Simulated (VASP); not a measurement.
# Al5As (P-62m) in VASP: single point with PBE

Aim: the single point of Al5As with PBE.

All numbers are computed with VASP 6.6.1; they aren't measurements. Logs are shortened: lines on timing, memory, paths and dates and some standing lists are left out, and cuts for length are marked.

### 1 The cell of the first run

The structure is hexagonal, space group P-62m (No. 189). The conventional cell has a = 5.348 Å, b = 5.348 Å, c = 7.634 Å, α = 90.00°, β = 90.00°, γ = 120.00°. Within 3.5 Å of Al (site symmetry m2m) lie 2 As at 2.67 to 2.68 Å and 4 Al at 2.67 Å. Within 3.3 Å of Al (site symmetry 3m) lie 1 As at 2.50 Å and 1 Al at 2.64 Å. Within 3.3 Å of As (site symmetry -62m) lie 8 Al at 2.50 to 2.68 Å.

The cell was generated, and may not be a known phase.

### 2 Single point, PBE

The input, INCAR:

```
SYSTEM = Al5As
PREC = Accurate
ENCUT = 500
EDIFF = 1E-6
ISMEAR = 0
SIGMA = 0.2
LREAL = .FALSE.
LASPH = .TRUE.
NELM = 120
ALGO = Normal
ISIF = 2
LWAVE = .FALSE.
LCHARG = .FALSE.
GGA = PE
NBANDS = 19
GGA_COMPAT = .FALSE.
```

The input, KPOINTS:

```
Automatic mesh
0
G
  4 4 3
  0 0 0
```

The input, POSCAR:

```
Al5As
1.0
    5.3476560360     -0.0000000033      0.0000000000
   -2.6738280151      4.6312059795      0.0000000000
    0.0000000000      0.0000000000      7.6336804708
Al As
5 1
Direct
    0.5009530859      0.0000000000      0.0000000000
    0.0000000000      0.5009530859      0.0000000000
    0.4990469141      0.4990469141      0.0000000000
    0.0000000000      0.0000000000      0.3270787070
    0.0000000000      0.0000000000      0.6729212930
    0.0000000000      0.0000000000      0.0000000000
```

Potentials or basis: VASP PAW PBE potentials, release 64 (Al, As).

Started as:

```sh
$ cat potpaw_PBE.64/Al/POTCAR potpaw_PBE.64/As/POTCAR > POTCAR
$ mpirun -np 1 vasp_std > vasp.out
```

OUTCAR:

```text
SYSTEM = Al5As
   PREC = Accurate
   ENCUT = 500
   EDIFF = 1E-6
   ISMEAR = 0
   LREAL = .FALSE.
   LASPH = .TRUE.
   NELM = 120
   ISIF = 2
   GGA = PE

 ion  position               nearest neighbor table
   1  0.501  0.000  0.000-   6 2.67   3 2.67   3 2.67   2 2.67   2 2.67   6 2.68
   2  0.000  0.501  0.000-   6 2.67   1 2.67   1 2.67   3 2.67   3 2.67   6 2.68
   3  0.499  0.499  0.000-   6 2.67   1 2.67   1 2.67   2 2.67   2 2.67   6 2.68
   4  0.000  0.000  0.327-   6 2.50   5 2.64
   5  0.000  0.000  0.673-   6 2.50   4 2.64
   6  0.000  0.000  0.000-   4 2.50   5 2.50   2 2.67   3 2.67   1 2.67   2 2.68   3 2.68   1 2.68

  LATTYP: Found a hexagonal cell.
 ALAT       =     5.3476560360
 C/A-ratio  =     1.4274815769

  Lattice vectors:

 A1 = (   5.3476560360,  -0.0000000033,   0.0000000000)
 A2 = (  -2.6738280151,   4.6312059795,   0.0000000000)
 A3 = (   0.0000000000,   0.0000000000,   7.6336804708)

Analysis of symmetry for initial positions (statically):
=====================================================================
 Subroutine PRICEL returns:
 Original cell was already a primitive cell.

 Routine SETGRP: Setting up the symmetry group for a
 hexagonal supercell.

 Subroutine GETGRP returns: Found 12 space group operations
 (whereof 12 operations were pure point group operations)
 out of a pool of 24 trial point group operations.

The static configuration has the point symmetry D_3h.

Analysis of symmetry for dynamics (positions and initial velocities):
=====================================================================
 Subroutine PRICEL returns:
 Original cell was already a primitive cell.

 Routine SETGRP: Setting up the symmetry group for a
 hexagonal supercell.

 Subroutine GETGRP returns: Found 12 space group operations
 (whereof 12 operations were pure point group operations)
 out of a pool of 24 trial point group operations.

The dynamic configuration has the point symmetry D_3h.

 Subroutine INISYM returns: Found 12 space group operations
 (whereof 12 operations are pure point group operations),
 and found     1 'primitive' translations

----------------------------------------------------------------------------------------

                                     Primitive cell

[... 81 lines left out ...]
   EDIFF  = 0.1E-05   stopping-criterion for ELM
   LREAL  =      F    real-space projection
   EDIFFG = 0.1E-04   stopping-criterion for IOM
   NSW    =      0    number of steps for IOM
   IBRION =     -1    ionic relax: 0-MD 1-quasi-New 2-CG
   NFREE  =      0    steps in history (QN), initial steepest desc. (CG)
   ISIF   =      2    stress and relaxation
   ISYM   =      2    0-nonsym 1-usesym 2-fastsym
   POTIM  = 0.5000    time-step for ionic-motion
   TEBEG  =    0.0;   TEEND  =   0.0 temperature during run
   PSTRESS=    0.0 pullay stress
   NELECT =      20.0000    total number of electrons
   NUPDOWN=      -1.0000    fix difference up-down
   EMIN   =  10.00;   EMAX   =-10.00  energy-range for DOS
   EFERMI =   0.00;   METHOD = LEGACY
   ISMEAR =     0;   SIGMA  =   0.20  broadening in eV -4-tet -1-fermi 0-gaus
   EFERMI_NEDOS =   21; number of points for ismear=-14 and -15
   IALGO  =     38    algorithm
   IMIX   =      4    mixing-type and parameters
     AMIX     =   0.40;   BMIX     =  1.00
     AMIX_MAG =   1.60;   BMIX_MAG =  1.00
  volume/ion in A,a.u.               =      31.51       212.64
  Fermi-wavevector in a.u.,A,eV,Ry     =   0.774261  1.463142  8.156432  0.599481
  Thomas-Fermi vector in A             =   1.876280
   LORBIT       =      0    0 simple, 1 ext, 2 COOP (PROOUT), +10 PAW based schemes
   GGA     = PE    functional components
   LHFCALC =     F    Hartree Fock is set to
   AEXX    =    0.0000 exact exchange contribution
   IVDW    =     0    specifies the selected vdW correction
   LEPSILON=     F    determine dielectric tensor
   LRPA    =     F    only Hartree local field effects (RPA)
 non-spin polarized calculation
 Gauss-broadening in eV      SIGMA  =   0.20
  energy-cutoff  :      500.00
  volume of cell :      189.06
 maximum number of plane-waves:      4811
 NGX is ok and might be reduce to    40

 number of electron      19.9999999 magnetization

 Free energy of the ion-electron system (eV)
  ---------------------------------------------------
  ext. energy  EPLUGINS =         0.00000000
  ---------------------------------------------------
  free energy    TOTEN  =       -18.67151579 eV

  energy without entropy =      -18.59491474  energy(sigma->0) =      -18.63321526

 E-fermi :   2.8106     XC(G=0):  -7.4839

 val. band max:        2.6148941809   @ k =   0.2500   0.2500   0.0000
 cond. band min:       2.8746467957   @ k =   0.2500   0.0000   0.3333
 fundamental gap:      0.2597526147
 Fermi energy:         2.8106490413

 k-point     1 :       0.0000    0.0000    0.0000
  band No.  band energies     occupation
      1     -10.3332      2.00000
      2      -3.5231      2.00000
      3      -3.4749      2.00000
      4      -2.6394      2.00000
      5      -2.6394      2.00000
      6      -2.5923      2.00000
[... 153 lines left out ...]
      6      -0.6159      2.00000
[... 11 lines left out ...]
     18       6.0225      0.00000
     19       7.1476      0.00000

------------------------ aborting loop because EDIFF is reached ----------------------------------------

  FORCE on cell =-STRESS in cart. coord.  units (eV):
  Direction    XX          YY          ZZ          XY          YZ          ZX
  --------------------------------------------------------------------------------------
  -------------------------------------------------------------------------------------
  Total        0.4200386      0.4200386      0.5882945      0.0000000     -0.0000000      0.0000000
  in kB        3.5596575      3.5596575      4.9855583      0.0000000     -0.0000000      0.0000000
  external PRESSURE =       4.0349577 kB  Pullay stress =       0.0000000 kB

 VOLUME and BASIS-vectors are now :
 -----------------------------------------------------------------------------
  energy-cutoff  :      500.00
  volume of cell :      189.06
      direct lattice vectors                 reciprocal lattice vectors
     5.347656036 -0.000000003  0.000000000     0.186997816  0.107963239  0.000000000
    -2.673828015  4.631205979  0.000000000     0.000000000  0.215926479  0.000000000
     0.000000000  0.000000000  7.633680471     0.000000000  0.000000000  0.130998409

 POSITION                                       TOTAL-FORCE (eV/Angst)
 -----------------------------------------------------------------------------------
      2.67892     -0.00000      0.00000        -0.006163      0.000000     -0.000000
     -1.33946      2.32002      0.00000         0.003081     -0.005337      0.000000
      1.33437      2.31119      0.00000         0.003081      0.005337     -0.000000
      0.00000      0.00000      2.49681        -0.000000      0.000000      0.009678
      0.00000      0.00000      5.13687        -0.000000      0.000000     -0.009678
      0.00000      0.00000      0.00000        -0.000000      0.000000      0.000000
 -----------------------------------------------------------------------------------
    total drift:                                0.000000      0.000000     -0.000000

  FREE ENERGIE OF THE ION-ELECTRON SYSTEM (eV)
  ---------------------------------------------------
  free  energy   TOTEN  =       -18.6715157908 eV

  energy  without entropy=      -18.5949147377  energy(sigma->0) =      -18.63321526
```

OSZICAR:

```text
N       E                     dE             d eps       ncg     rms          rms(c)
DAV:   1     0.317840942938E+02    0.31784E+02   -0.63432E+03   304   0.770E+02
DAV:   2    -0.162616429851E+02   -0.48046E+02   -0.46002E+02   404   0.106E+02
DAV:   3    -0.195544503966E+02   -0.32928E+01   -0.32166E+01   378   0.243E+01
DAV:   4    -0.196297709380E+02   -0.75321E-01   -0.75267E-01   397   0.454E+00
DAV:   5    -0.196326532575E+02   -0.28823E-02   -0.28823E-02   423   0.872E-01    0.499E+00
DAV:   6    -0.187334225138E+02    0.89923E+00   -0.32965E+00   340   0.398E+00    0.232E+00
DAV:   7    -0.186963961797E+02    0.37026E-01   -0.29403E-01   331   0.187E+00    0.126E+00
DAV:   8    -0.186719303160E+02    0.24466E-01   -0.34955E-02   348   0.745E-01    0.233E-01
DAV:   9    -0.186710638787E+02    0.86644E-03   -0.39866E-03   371   0.271E-01    0.929E-02
DAV:  10    -0.186713819043E+02   -0.31803E-03   -0.62922E-04   340   0.101E-01    0.288E-02
DAV:  11    -0.186714797953E+02   -0.97891E-04   -0.98688E-05   348   0.361E-02    0.108E-02
DAV:  12    -0.186715119141E+02   -0.32119E-04   -0.44185E-05   343   0.209E-02    0.448E-03
DAV:  13    -0.186715154169E+02   -0.35028E-05   -0.61530E-06   343   0.915E-03    0.141E-03
DAV:  14    -0.186715157908E+02   -0.37387E-06   -0.96044E-07   290   0.372E-03
   1 F= -.18671516E+02 E0= -.18633215E+02  d E =-.766011E-01
```

stdout:

```text
POSCAR found type information on POSCAR AlAs
 POSCAR found :  2 types and       6 ions
 scaLAPACK will be used
 LDA part: xc-table for (Slater+PW92), standard interpolation
 POSCAR, INCAR and KPOINTS ok, starting setup
 FFT: planning ... GRIDC
 FFT: planning ... GRID_SOFT
 FFT: planning ... GRID
 WAVECAR not read
 entering main loop
```

It took 48 s on 1 thread of Intel Xeon 8481C, shared host; peak memory 0.27 GiB.

What came out:

* Free energy: -18.6715 eV
* Pressure: 0.4 GPa
* Largest force: 0.010 eV/Å
* Band gap on the k mesh: zero (bands 10 and 11 overlap by 0.63 eV)

Forces on the atoms (eV/Å):
```
Al  -0.006  0.000  0.000
Al   0.003 -0.005  0.000
Al   0.003  0.005  0.000
Al   0.000  0.000  0.010
Al   0.000  0.000 -0.010
As   0.000  0.000  0.000
```

Stress tensor (GPa, compression positive):
```
0.36 0.00 0.00
0.00 0.36 0.00
0.00 0.00 0.50
```

Caveat: semilocal functionals underestimate gaps, and a narrow one can read as zero.

The gap in the log of VASP goes by the Fermi energy; the results here count the filled bands.